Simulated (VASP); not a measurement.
# SiC8 in VASP: single point with PBE+D3(BJ)

Aim: the single point of SiC8 with PBE+D3(BJ).

Everything below comes from runs of VASP 6.6.1. Logs are shortened: lines on timing, memory, paths and dates and some standing lists are left out, and cuts for length are marked.

## 1. The cell of the first run

The cell holds a slab with vacuum, 9 atoms: a = 4.931 Å, b = 4.931 Å, c = 17.300 Å, α = 90.00°, β = 90.00°, γ = 120.00°.

## 2. Single point, PBE+D3(BJ), collinear spin

The input, INCAR:

```
  PREC = Accurate
  ENCUT = 520
  EDIFF = 1E-6
  ISMEAR = 0
  SIGMA = 0.1
  LREAL = F
  LASPH = T
  NELM = 150
  ALGO = Normal
  ISIF = 2
  LWAVE = F
  LCHARG = F
  ISPIN = 2
  MAGMOM = 0 0 0 0 0 0 0 0 2
  LORBIT = 11
  LDIPOL = T
  IDIPOL = 3
  DIPOL = 0.5 0.5 0.252
  GGA = PE
  IVDW = 12
  NBANDS = 32
```

The input, KPOINTS:

```
Automatic mesh
0
Gamma
  6 6 1
```

The input, POSCAR:

```
SiC8
1.0
    4.9313354216      0.0000000001      0.0000000000
   -2.4656677109      4.2706617497      0.0000000000
    0.0000000000      0.0000000000     17.3000330561
C Si
8 1
Direct
    0.3333333333      0.1666666667      0.2312153418
    0.3333333333      0.6666666667      0.2312153418
    0.8333333333      0.1666666667      0.2312153418
    0.8333333333      0.6666666667      0.2312153418
    0.1666666667      0.3333333333      0.2312134310
    0.1666666667      0.8333333333      0.2312134310
    0.6666666667      0.3333333333      0.2312134310
    0.6666666667      0.8333333333      0.2312134310
    0.3333333333      0.4166666667      0.4219664224
```

Potentials or basis: VASP PAW PBE potentials, release 64 (C, Si).

Command:

```bash
$ cat potpaw_PBE.64/C/POTCAR potpaw_PBE.64/Si/POTCAR > POTCAR
$ mpirun -np 1 vasp_std > vasp.out
```

OUTCAR:

```text
PREC = Accurate
   ENCUT = 520
   EDIFF = 1E-6
   ISMEAR = 0
   LREAL = F
   LASPH = T
   NELM = 150
   ISIF = 2
   ISPIN = 2
   LORBIT = 11
   GGA = PE
   IVDW = 12
 IVDW          = 12

 ion  position               nearest neighbor table
   1  0.333  0.167  0.231-   5 1.42   7 1.42   6 1.42
   2  0.333  0.667  0.231-   6 1.42   8 1.42   5 1.42
   3  0.833  0.167  0.231-   7 1.42   5 1.42   8 1.42
   4  0.833  0.667  0.231-   8 1.42   6 1.42   7 1.42
   5  0.167  0.333  0.231-   1 1.42   3 1.42   2 1.42
   6  0.167  0.833  0.231-   2 1.42   4 1.42   1 1.42
   7  0.667  0.333  0.231-   3 1.42   1 1.42   4 1.42
   8  0.667  0.833  0.231-   4 1.42   2 1.42   3 1.42
   9  0.333  0.417  0.422-

  LATTYP: Found a hexagonal cell.
 ALAT       =     4.9313354216
 C/A-ratio  =     3.5081842092

  Lattice vectors:

 A1 = (   4.9313354216,   0.0000000001,   0.0000000000)
 A2 = (  -2.4656677109,   4.2706617497,   0.0000000000)
 A3 = (   0.0000000000,   0.0000000000,  17.3000330561)

Analysis of symmetry for initial positions (statically):
=====================================================================
 Subroutine PRICEL returns:
 Original cell was already a primitive cell.

 Routine SETGRP: Setting up the symmetry group for a
 hexagonal supercell.

 Subroutine GETGRP returns: Found  2 space group operations
 (whereof  1 operations were pure point group operations)
 out of a pool of 24 trial point group operations.

The static configuration has the point symmetry C_1 .
 The point group associated with its full space group is C_1h.

Analysis of symmetry for dynamics (positions and initial velocities):
=====================================================================
 Subroutine PRICEL returns:
 Original cell was already a primitive cell.

 Routine SETGRP: Setting up the symmetry group for a
 hexagonal supercell.

 Subroutine GETGRP returns: Found  2 space group operations
 (whereof  1 operations were pure point group operations)
 out of a pool of 24 trial point group operations.

The dynamic configuration has the point symmetry C_1 .
 The point group associated with its full space group is C_1h.

Analysis of structural, dynamic, and magnetic symmetry:
=====================================================================
 Subroutine PRICEL returns:
 Original cell was already a primitive cell.

 Routine SETGRP: Setting up the symmetry group for a
 hexagonal supercell.

 Subroutine GETGRP returns: Found  2 space group operations
 (whereof  1 operations were pure point group operations)
 out of a pool of 24 trial point group operations.

The overall configuration has the point symmetry C_1 .
 The point group associated with its full space group is C_1h.

 Subroutine INISYM returns: Found  2 space group operations
 (whereof  1 operations are pure point group operations),
 and found     1 'primitive' translations

----------------------------------------------------------------------------------------

                                     Primitive cell

  volume of cell :     364.3398

  direct lattice vectors                    reciprocal lattice vectors
     4.931335422  0.000000000  0.000000000     0.202784827  0.117077874  0.000000000
    -2.465667711  4.270661750  0.000000000    -0.000000000  0.234155749  0.000000000
     0.000000000  0.000000000 17.300033056     0.000000000  0.000000000  0.057803358

  length of vectors
     4.931335422  4.931335422 17.300033056     0.234155749  0.234155749  0.057803358

  position of ions in fractional coordinates (direct lattice)
     0.333333333  0.166666667  0.231215342
     0.333333333  0.666666667  0.231215342
     0.833333333  0.166666667  0.231215342
     0.833333333  0.666666667  0.231215342
     0.166666667  0.333333333  0.231213431
     0.166666667  0.833333333  0.231213431
     0.666666667  0.333333333  0.231213431
     0.666666667  0.833333333  0.231213431
     0.333333333  0.416666667  0.421966422

  ion indices of the primitive-cell ions
   primitive index   ion index
                 1           1
                 2           2
                 3           3
                 4           4
                 5           5
                 6           6
                 7           7
                 8           8
                 9           9

----------------------------------------------------------------------------------------

 KPOINTS: Automatic mesh

Automatic generation of k-mesh.
 Grid dimensions read from file:
 generate k-points for:    6    6    1

 Generating k-lattice:

  Cartesian coordinates                     Fractional coordinates (reciprocal lattice)
     0.033797471  0.019512979  0.000000000     0.166666667 -0.000000000  0.000000000
    -0.000000000  0.039025958  0.000000000     0.000000000  0.166666667  0.000000000
     0.000000000  0.000000000  0.057803358     0.000000000  0.000000000  1.000000000

  Length of vectors
     0.039025958  0.039025958  0.057803358

  Shift w.r.t. Gamma in fractional coordinates (k-lattice)
     0.000000000  0.000000000  0.000000000

 Subroutine IBZKPT returns following result:
 ===========================================

 Found     13 irreducible k-points:

 Following reciprocal coordinates:
            Coordinates               Weight
  0.000000  0.000000  0.000000      1.000000
  0.166667  0.000000  0.000000      2.000000
  0.000000  0.166667  0.000000      4.000000
  0.333333  0.000000  0.000000      2.000000
  0.000000  0.333333  0.000000      4.000000
  0.500000 -0.000000  0.000000      1.000000
  0.000000  0.500000  0.000000      2.000000
  0.166667  0.166667  0.000000      4.000000
 -0.166667  0.333333  0.000000      2.000000
  0.333333  0.166667  0.000000      4.000000
 -0.166667  0.500000  0.000000      4.000000
  0.500000  0.333333  0.000000      4.000000
  0.333333  0.333333  0.000000      2.000000
   k-points           NKPTS =     13   k-points in BZ     NKDIM =     13   number of bands    NBANDS=     32
   number of dos      NEDOS =    301   number of ions     NIONS =      9
   total plane-waves  NPLWV = 224000
   dimension x,y,z NGX =    40 NGY =   40 NGZ =  140
   dimension x,y,z NGXF=    80 NGYF=   80 NGZF=  280
   ions per type =               8   1
   NGX,Y,Z   is equivalent  to a cutoff of  13.48, 13.48, 13.45 a.u.
   NGXF,Y,Z  is equivalent  to a cutoff of  26.97, 26.97, 26.91 a.u.
 SYSTEM =  unknown system
   PREC   = accura    normal or accurate (medium, high low for compatibility)
   ISTART =      0    job   : 0-new  1-cont  2-samecut
   ICHARG =      2    charge: 1-file 2-atom 10-const
   ISPIN  =      2    spin polarized calculation?
   LNONCOLLINEAR =      F non collinear calculations
   LSORBIT =      F    spin-orbit coupling
   LASPH  =      T    aspherical Exc in radial PAW
   ENCUT  =  520.0 eV  38.22 Ry    6.18 a.u.   9.17  9.17 32.17*2*pi/ulx,y,z
   NELM   =    150;   NELMIN=  2; NELMDL= -5     # of ELM steps
   EDIFF  = 0.1E-05   stopping-criterion for ELM
   LREAL  =      F    real-space projection
   EDIFFG = 0.1E-04   stopping-criterion for IOM
   NSW    =      0    number of steps for IOM
   IBRION =     -1    ionic relax: 0-MD 1-quasi-New 2-CG
   NFREE  =      0    steps in history (QN), initial steepest desc. (CG)
   ISIF   =      2    stress and relaxation
   ISYM   =      2    0-nonsym 1-usesym 2-fastsym
   POTIM  = 0.5000    time-step for ionic-motion
   TEBEG  =    0.0;   TEEND  =   0.0 temperature during run
   PSTRESS=    0.0 pullay stress
   NELECT =      36.0000    total number of electrons
   NUPDOWN=      -1.0000    fix difference up-down
   EMIN   =  10.00;   EMAX   =-10.00  energy-range for DOS
   EFERMI =   0.00;   METHOD = LEGACY
   ISMEAR =     0;   SIGMA  =   0.10  broadening in eV -4-tet -1-fermi 0-gaus
   EFERMI_NEDOS =   21; number of points for ismear=-14 and -15
   IALGO  =     38    algorithm
   IMIX   =      4    mixing-type and parameters
     AMIX     =   0.40;   BMIX     =  1.00
     AMIX_MAG =   1.60;   BMIX_MAG =  1.00
  volume/ion in A,a.u.               =      40.48       273.19
  Fermi-wavevector in a.u.,A,eV,Ry     =   0.756845  1.430229  7.793606  0.572814
  Thomas-Fermi vector in A             =   1.855057
   LORBIT       =     11    0 simple, 1 ext, 2 COOP (PROOUT), +10 PAW based schemes
   GGA     = PE    functional components
   LHFCALC =     F    Hartree Fock is set to
   AEXX    =    0.0000 exact exchange contribution
   IVDW    =    12    specifies the selected vdW correction
   LEPSILON=     F    determine dielectric tensor
   LRPA    =     F    only Hartree local field effects (RPA)
 spin polarized calculation
 Gauss-broadening in eV      SIGMA  =   0.10
  energy-cutoff  :      520.00
  volume of cell :      364.34
 maximum number of plane-waves:      9846
 NGX is ok and might be reduce to    40

 dipolmoment           0.000000      0.000000     -0.011419 electrons x Angstroem

 number of electron      35.9999998 magnetization       1.9450817

 dipolmoment           0.000000      0.000000      0.035579 electrons x Angstroem

 Free energy of the ion-electron system (eV)
  ---------------------------------------------------
  ext. energy  EPLUGINS =         0.00000000
  ---------------------------------------------------
  free energy    TOTEN  =       -74.90907878 eV

  energy without entropy =      -74.88096107  energy(sigma->0) =      -74.89501993

 E-fermi :  -1.9736     XC(G=0):  -3.5069

 val. band max:       -1.9809037678   @ k =   0.3333   0.1667   0.0000
 cond. band min:      -1.9730514067   @ k =   0.5000  -0.0000   0.0000
 fundamental gap:      0.0078523610
 Fermi energy:        -1.9735782602

 spin component 1

 k-point     1 :       0.0000    0.0000    0.0000
  band No.  band energies     occupation
      1     -21.5139      1.00000
      2     -16.2788      1.00000
      3     -16.2716      1.00000
      4     -16.2603      1.00000
      5     -15.2331      1.00000
      6     -15.2277      1.00000
[... 418 lines left out ...]
     29       4.3958      0.00000
     30       4.6896      0.00000
 Fermi energy:        -1.9735782602

 spin component 2

 k-point     1 :       0.0000    0.0000    0.0000
  band No.  band energies     occupation
      1     -21.5120      1.00000
      2     -16.2790      1.00000
      3     -16.2703      1.00000
      4     -16.2550      1.00000
      5     -15.2298      1.00000
      6     -15.2260      1.00000
[... 418 lines left out ...]
     29       4.6732      0.00000
     30       5.3240      0.00000
 [bands above 30 left out]

------------------------ aborting loop because EDIFF is reached ----------------------------------------

 vacuum level on the upper side and lower side of the slab       (xc-potential included)        -0.097        -0.332

 Edisp (eV)   -0.97391

 E8    (eV) :    -0.3146

  FORCE on cell =-STRESS in cart. coord.  units (eV):
  Direction    XX          YY          ZZ          XY          YZ          ZX
  --------------------------------------------------------------------------------------
  -------------------------------------------------------------------------------------
  Total      -0.43340    -0.44809    -0.23314     0.01272     0.02601     0.04504
  in kB      -1.90586    -1.97045    -1.02525     0.05593     0.11436     0.19807
  external pressure =       -1.63 kB  Pullay stress =        0.00 kB

 VOLUME and BASIS-vectors are now :
 -----------------------------------------------------------------------------
  energy-cutoff  :      520.00
  volume of cell :      364.34
      direct lattice vectors                 reciprocal lattice vectors
     4.931335422  0.000000000  0.000000000     0.202784827  0.117077874  0.000000000
    -2.465667711  4.270661750  0.000000000    -0.000000000  0.234155749  0.000000000
     0.000000000  0.000000000 17.300033056     0.000000000  0.000000000  0.057803358

 POSITION                                       TOTAL-FORCE (eV/Angst)
 -----------------------------------------------------------------------------------
      1.23283      0.71178      4.00003         0.054301     -0.073151      0.015523
     -0.00000      2.84711      4.00003        -0.036201      0.083601      0.015523
      3.69850      0.71178      4.00003        -0.050225     -0.028997     -0.040841
      2.46567      2.84711      4.00003        -0.003332     -0.001924      0.019333
      0.00000      1.42355      4.00000        -0.049638     -0.028658      0.076469
     -1.23283      3.55888      4.00000         0.006368      0.003677     -0.038787
      2.46567      1.42355      4.00000         0.039805      0.006126      0.003468
      1.23283      3.55888      4.00000         0.025208      0.031409      0.003468
      0.61642      1.77944      7.30003         0.013713      0.007917     -0.054157
 -----------------------------------------------------------------------------------
    total drift:                                0.000071      0.000042      0.000196

  FREE ENERGIE OF THE ION-ELECTRON SYSTEM (eV)
  ---------------------------------------------------
  free  energy   TOTEN  =       -75.8829894250 eV

  energy  without entropy=      -75.8548717201  energy(sigma->0) =      -75.86893057

 vacuum level on the upper side and lower side of the slab         2.248         2.051

 total charge

# of ion       s       p       d       tot
------------------------------------------
    1        0.863   1.785   0.000   2.649
    2        0.863   1.785   0.000   2.649
    3        0.863   1.788   0.000   2.650
    4        0.863   1.786   0.000   2.649
    5        0.864   1.785   0.000   2.648
    6        0.863   1.788   0.000   2.650
    7        0.863   1.786   0.000   2.649
    8        0.863   1.786   0.000   2.649
    9        0.953   0.550   0.000   1.502
--------------------------------------------------
tot          7.857  14.839   0.000  22.695

 magnetization (x)

# of ion       s       p       d       tot
------------------------------------------
    1        0.000  -0.001   0.000  -0.000
    2        0.000  -0.001   0.000  -0.000
    3        0.000   0.003   0.000   0.003
    4        0.000   0.000   0.000   0.001
    5        0.000  -0.003   0.000  -0.002
    6        0.000   0.003   0.000   0.003
    7        0.000   0.001   0.000   0.001
    8        0.000   0.001   0.000   0.001
    9        0.007   0.542   0.000   0.549
--------------------------------------------------
tot          0.010   0.545   0.000   0.554
```

Wall time 13 min (1 thread of Intel Xeon Platinum 8259CL at 2.50GHz (Skylake/Cascade Lake), shared host); peak memory 0.79 GiB.

What came out:

```yaml
Free_energy: -75.8830 eV
Largest_force: 0.096 eV/Å
Net_moment: 1.95 μB per cell
Site_moments: C -0.00, +0.00 (each value once); Si +0.55 μB
Valence_electrons_inside_the_program's_atomic_spheres: C 2.65; Si 1.50
Dispersion_energy_per_atom: -0.108 eV
```

Forces on the atoms (eV/Å):
```
C    0.054 -0.073  0.016
C   -0.036  0.084  0.016
C   -0.050 -0.029 -0.041
C   -0.003 -0.002  0.019
C   -0.050 -0.029  0.076
C    0.006  0.004 -0.039
C    0.040  0.006  0.003
C    0.025  0.031  0.003
Si   0.014  0.008 -0.054
```

Caveat: a moment this small can come from the mesh or the smearing.
